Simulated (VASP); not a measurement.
# AlPt (Pm-3m) in VASP: a series of runs, part 2 of 2

VASP 6.6.1. Earlier steps stand in the parts before.

**6. Single point, r2SCAN+D4**

This run uses another cell than the first one, of 14.29 Å³/atom.

The input, POSCAR:

```
AlPt
1.0
    3.0573225447      0.0000000000      0.0000000000
    0.0000000000      3.0573225447      0.0000000000
    0.0000000000      0.0000000000      3.0573225447
Al Pt
1 1
Direct
    0.0000000000      0.0000000000      0.0000000000
    0.5000000000      0.5000000000      0.5000000000
```

The input, INCAR.step1:

```
  PREC = Accurate
  ENCUT = 550
  ISMEAR = 1
  SIGMA = 0.15
  LREAL = F
  LASPH = T
  NELM = 120
  NBANDS = 14
  GGA = PE
  ALGO = Normal
  EDIFF = 1E-5
  LWAVE = T
  LCHARG = F
  GGA_COMPAT = F
```

The input, INCAR.step2:

```
  PREC = Accurate
  ENCUT = 550
  EDIFF = 1E-6
  ISMEAR = 1
  SIGMA = 0.15
  LREAL = F
  LASPH = T
  NELM = 120
  ALGO = Normal
  ISIF = 2
  LWAVE = F
  LCHARG = T
  METAGGA = R2SCAN
  LMIXTAU = T
  IVDW = 13
  VDW_S6 = 1.0
  VDW_S8 = 0.6018749
  VDW_A1 = 0.51559235
  VDW_A2 = 5.77342911
  LELF = T
  LVHAR = T
  NBANDS = 14
  ISTART = 1
  GGA_COMPAT = F
```

The input, KPOINTS:

```
regular mesh
0
Gamma
  13 13 13
```

Potentials or basis: VASP PAW PBE potentials, release 64 (Al, Pt).

The run is started by

```console
> cat potpaw_PBE.64/Al/POTCAR potpaw_PBE.64/Pt/POTCAR > POTCAR
> cp INCAR.step1 INCAR
> mpirun -np 1 vasp_std > vasp.out
> cp INCAR.step2 INCAR
> mpirun -np 1 vasp_std > vasp.out
```

OUTCAR:

```text
PREC = Accurate
   ENCUT = 550
   EDIFF = 1E-6
   ISMEAR = 1
   LREAL = F
   LASPH = T
   NELM = 120
   ISIF = 2
   METAGGA = R2SCAN
   IVDW = 13
   ISTART = 1

 ion  position               nearest neighbor table
   1  0.000  0.000  0.000-   2 2.65   2 2.65   2 2.65   2 2.65   2 2.65   2 2.65   2 2.65   2 2.65

   2  0.500  0.500  0.500-   1 2.65   1 2.65   1 2.65   1 2.65   1 2.65   1 2.65   1 2.65   1 2.65

  LATTYP: Found a simple cubic cell.
 ALAT       =     3.0573225447

  Lattice vectors:

 A1 = (   3.0573225447,   0.0000000000,   0.0000000000)
 A2 = (   0.0000000000,   3.0573225447,   0.0000000000)
 A3 = (   0.0000000000,   0.0000000000,   3.0573225447)

Analysis of symmetry for initial positions (statically):
=====================================================================
 Subroutine PRICEL returns:
 Original cell was already a primitive cell.

 Routine SETGRP: Setting up the symmetry group for a
 simple cubic supercell.

 Subroutine GETGRP returns: Found 48 space group operations
 (whereof 48 operations were pure point group operations)
 out of a pool of 48 trial point group operations.

The static configuration has the point symmetry O_h .

Analysis of symmetry for dynamics (positions and initial velocities):
=====================================================================
 Subroutine PRICEL returns:
 Original cell was already a primitive cell.

 Routine SETGRP: Setting up the symmetry group for a
 simple cubic supercell.

 Subroutine GETGRP returns: Found 48 space group operations
 (whereof 48 operations were pure point group operations)
 out of a pool of 48 trial point group operations.

The dynamic configuration has the point symmetry O_h .

 Subroutine INISYM returns: Found 48 space group operations
 (whereof 48 operations are pure point group operations),
 and found     1 'primitive' translations

----------------------------------------------------------------------------------------

                                     Primitive cell

  volume of cell :      28.5775

  direct lattice vectors                    reciprocal lattice vectors
     3.057322545  0.000000000  0.000000000     0.327083579  0.000000000  0.000000000
     0.000000000  3.057322545  0.000000000     0.000000000  0.327083579  0.000000000
     0.000000000  0.000000000  3.057322545     0.000000000  0.000000000  0.327083579

  length of vectors
     3.057322545  3.057322545  3.057322545     0.327083579  0.327083579  0.327083579

  position of ions in fractional coordinates (direct lattice)
     0.000000000  0.000000000  0.000000000
     0.500000000  0.500000000  0.500000000

  ion indices of the primitive-cell ions
   primitive index   ion index
                 1           1
                 2           2

----------------------------------------------------------------------------------------

 KPOINTS: regular mesh

Automatic generation of k-mesh.
 Grid dimensions read from file:
 generate k-points for:   13   13   13

 Generating k-lattice:

  Cartesian coordinates                     Fractional coordinates (reciprocal lattice)
     0.025160275  0.000000000  0.000000000     0.076923077  0.000000000  0.000000000
     0.000000000  0.025160275  0.000000000     0.000000000  0.076923077  0.000000000
[... 42 lines left out ...]
   total plane-waves  NPLWV =  13824
   dimension x,y,z NGX =    24 NGY =   24 NGZ =   24
   dimension x,y,z NGXF=    48 NGYF=   48 NGZF=   48
   ions per type =               1   1
   NGX,Y,Z   is equivalent  to a cutoff of  13.05, 13.05, 13.05 a.u.
   NGXF,Y,Z  is equivalent  to a cutoff of  26.10, 26.10, 26.10 a.u.
 SYSTEM =  unknown system
   PREC   = accura    normal or accurate (medium, high low for compatibility)
   ISTART =      1    job   : 0-new  1-cont  2-samecut
   ICHARG =      0    charge: 1-file 2-atom 10-const
   ISPIN  =      1    spin polarized calculation?
   LNONCOLLINEAR =      F non collinear calculations
   LSORBIT =      F    spin-orbit coupling
   LASPH  =      T    aspherical Exc in radial PAW
   ENCUT  =  550.0 eV  40.42 Ry    6.36 a.u.   5.85  5.85  5.85*2*pi/ulx,y,z
   NELM   =    120;   NELMIN=  2; NELMDL=  0     # of ELM steps
   EDIFF  = 0.1E-05   stopping-criterion for ELM
   LREAL  =      F    real-space projection
   EDIFFG = 0.1E-04   stopping-criterion for IOM
   NSW    =      0    number of steps for IOM
   IBRION =     -1    ionic relax: 0-MD 1-quasi-New 2-CG
   NFREE  =      0    steps in history (QN), initial steepest desc. (CG)
   ISIF   =      2    stress and relaxation
   ISYM   =      2    0-nonsym 1-usesym 2-fastsym
   POTIM  = 0.5000    time-step for ionic-motion
   TEBEG  =    0.0;   TEEND  =   0.0 temperature during run
   PSTRESS=    0.0 pullay stress
   NELECT =      13.0000    total number of electrons
   NUPDOWN=      -1.0000    fix difference up-down
   EMIN   =  10.00;   EMAX   =-10.00  energy-range for DOS
   EFERMI =   0.00;   METHOD = LEGACY
   ISMEAR =     1;   SIGMA  =   0.15  broadening in eV -4-tet -1-fermi 0-gaus
   EFERMI_NEDOS =   21; number of points for ismear=-14 and -15
   IALGO  =     38    algorithm
   IMIX   =      4    mixing-type and parameters
     AMIX     =   0.40;   BMIX     =  1.00
     AMIX_MAG =   1.60;   BMIX_MAG =  1.00
  volume/ion in A,a.u.               =      14.29        96.43
  Fermi-wavevector in a.u.,A,eV,Ry     =   1.259065  2.379287 21.568550  1.585244
  Thomas-Fermi vector in A             =   2.392643
   LORBIT       =      0    0 simple, 1 ext, 2 COOP (PROOUT), +10 PAW based schemes
   METAGGA = R2SCAN    functional components
   LHFCALC =     F    Hartree Fock is set to
   AEXX    =    0.0000 exact exchange contribution
   IVDW    =    13    specifies the selected vdW correction
   LEPSILON=     F    determine dielectric tensor
   LRPA    =     F    only Hartree local field effects (RPA)
 non-spin polarized calculation
 Methfessel and Paxton  Order N= 1 SIGMA  =   0.15
  energy-cutoff  :      550.00
  volume of cell :       28.58
 maximum number of plane-waves:       859
 NGX is ok and might be reduce to    24

 number of electron      12.9999998 magnetization

 Free energy of the ion-electron system (eV)
  ---------------------------------------------------
  ext. energy  EPLUGINS =         0.00000000
  ---------------------------------------------------
  free energy    TOTEN  =       -60.23263573 eV

  energy without entropy =      -60.23213433  energy(sigma->0) =      -60.23246859

 E-fermi :  11.1903     XC(G=0): -13.3118

 val. band max:       11.1659881968   @ k =   0.4615   0.3077   0.3077
 cond. band min:      11.1994526437   @ k =   0.3846   0.2308   0.1538
 fundamental gap:      0.0334644469
 Fermi energy:        11.1902815353

 k-point     1 :       0.0000    0.0000    0.0000
  band No.  band energies     occupation
      1      -1.2942      2.00000
      2       5.0491      2.00000
      3       5.0491      2.00000
      4       8.3237      2.00000
      5       8.3237      2.00000
      6       8.3237      2.00000
      7      15.4018      0.00000
      8      15.4018      0.00000
      9      15.4018      0.00000
     10      20.7217      0.00000
     11      20.7217      0.00000
     12      22.2855      0.00000
     13      30.0066      0.00000
     14      30.0066      0.00000
[... 377 lines left out ...]
      1       2.5959      2.00000
      2       4.4562      2.00000
      3       6.5711      2.00000
      4       7.0135      2.00000
      5       7.1498      2.00000
      6       7.4906      2.00000
      7      10.8174      2.00247
      8      13.7874     -0.00000
      9      17.0791      0.00000
     10      20.8348      0.00000
     11      22.0708      0.00000
     12      24.1115      0.00000
     13      25.7213      0.00000
     14      28.0299      0.00000

 [... further k-points ...]

------------------------ aborting loop because EDIFF is reached ----------------------------------------

  DFT-D4 for vdW energy calculation

  Edisp (eV):   -0.38654

  FORCE on cell =-STRESS in cart. coord.  units (eV):
  Direction    XX          YY          ZZ          XY          YZ          ZX
  --------------------------------------------------------------------------------------
  -------------------------------------------------------------------------------------
  Total      -0.02248    -0.02248    -0.02248     0.00000     0.00000     0.00000
  in kB      -1.26058    -1.26058    -1.26058     0.00000     0.00000     0.00000
  external pressure =       -1.26 kB  Pullay stress =        0.00 kB

 VOLUME and BASIS-vectors are now :
 -----------------------------------------------------------------------------
  energy-cutoff  :      550.00
  volume of cell :       28.58
      direct lattice vectors                 reciprocal lattice vectors
     3.057322545  0.000000000  0.000000000     0.327083579  0.000000000  0.000000000
     0.000000000  3.057322545  0.000000000     0.000000000  0.327083579  0.000000000
     0.000000000  0.000000000  3.057322545     0.000000000  0.000000000  0.327083579

 POSITION                                       TOTAL-FORCE (eV/Angst)
 -----------------------------------------------------------------------------------
      0.00000      0.00000      0.00000         0.000000      0.000000      0.000000
      1.52866      1.52866      1.52866         0.000000      0.000000      0.000000
 -----------------------------------------------------------------------------------
    total drift:                                0.000000     -0.000000     -0.000000

  FREE ENERGIE OF THE ION-ELECTRON SYSTEM (eV)
  ---------------------------------------------------
  free  energy   TOTEN  =       -60.6191734338 eV

  energy  without entropy=      -60.6186720352  energy(sigma->0) =      -60.61900630
```

It took 99 s on 1 thread of Intel Xeon 8481C, shared host; peak memory 0.17 GiB.

What came out:

```yaml
Free_energy: -60.6192 eV
Pressure: -0.1 GPa
Band_gap_on_the_k_mesh: zero (an odd number of electrons rules out a gap without spin polarisation)
Dispersion_energy_per_atom: -0.193 eV
```

Caveat: the PAW data sets were made with another functional, which shifts forces and pressure a little; spin-orbit coupling is left out, which moves the levels of the heavy elements.

**7. Overview**

| task | level | potentials or basis | cell | cutoff (eV) | gap on the mesh (eV) | pressure (GPa) | relaxed volume (Å³/atom) |
| --- | --- | --- | --- | --- | --- | --- | --- |
| relaxation of cell and atoms | PBEsol+D3(BJ) | VASP PAW PBE potentials, release 64 (Al, Pt) | relaxed from a = 3.092 Å, 2 atoms | 500 | none | -0.1 | 13.90 |
| single point | PBEsol+D3(BJ) | VASP PAW PBE potentials, release 64 (Al, Pt) | a = 3.029 Å, 2 atoms | 500 | none | 0.0 | - |
| relaxation of cell and atoms | LDA | VASP PAW LDA potentials, release 64 (Al, Pt) | relaxed from a = 3.092 Å, 2 atoms | 500 | none | 0.0 | 14.07 |
| single point | LDA | VASP PAW LDA potentials, release 64 (Al, Pt) | a = 3.039 Å, 2 atoms | 500 | none | 0.7 | - |
| single point | r2SCAN+D4 | VASP PAW PBE potentials, release 64 (Al, Pt) | a = 3.057 Å, 2 atoms | 550 | none | -0.1 | - |

Alike in all rows: no spin polarisation; k mesh 13 × 13 × 13; smearing methfessel-paxton 0.15 eV.

Caveats: spin-orbit coupling is left out, which moves the levels of the heavy elements; the PAW data sets were made with another functional, which shifts forces and pressure a little (at least some runs).

Absolute energies hang on the potentials; compare differences alone.

The gap in the log of VASP goes by the Fermi energy; the results here count the filled bands.